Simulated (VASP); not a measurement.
Write the native input for VASP 6.6.1 that does the following.

```
Task                   : single point
Functional             : PBE
Potentials or basis    : VASP PAW PBE potentials, release 64 (Mg)
Cutoff                 : 600 eV
k mesh                 : 6 × 4 × 4
Occupations            : gaussian, width 0.1 eV
Spin                   : no spin polarisation
Dipole correction      : no
Further INCAR settings : ALGO = Normal; EDIFF = 1e-06; NBANDS = 10
```

The structure of Mg lies in POSCAR:

```
Mg
1.0
    3.1248361933      0.0000000000      0.0000000000
    0.0000000000      5.0571935630      0.0000000000
    0.0000000000      0.0000000000      5.5752634540
Mg
3
Direct
    0.0000000000      0.0000000000      0.6607773063
    0.0000000000      0.5000000000      0.3330708850
    0.5000000000      0.5000000000      0.8436313028
```

This cell differs from its parent crystal: atoms taken out.

One way to write it, as run:

INCAR

```
ALGO = Normal
EDIFF = 1E-6
ENCUT = 600
GGA = PE
GGA_COMPAT = F
ISIF = 2
ISMEAR = 0
LASPH = T
LCHARG = F
LREAL = F
LWAVE = F
NBANDS = 10
NELM = 120
PREC = Accurate
SIGMA = 0.1
```

KPOINTS

```
k-points
0
Gamma
  6 4 4
```

Potentials or basis: VASP PAW PBE potentials, release 64 (Mg).

Command:

```sh
$ cat potpaw_PBE.64/Mg/POTCAR > POTCAR
$ mpirun -np 1 vasp_std > vasp.out
```

Results of the run:

The pressure is -1.0 GPa, the largest force is 0.095 eV/Å and the band gap on the k mesh is zero (bands 3 and 4 overlap by 3.11 eV).

Caveat: the cell differs from its parent crystal (atoms taken out).

Run time: 24 s on 1 thread of AMD EPYC 7R13 Processor (Zen 3), on a shared host, peak memory 0.19 GiB.
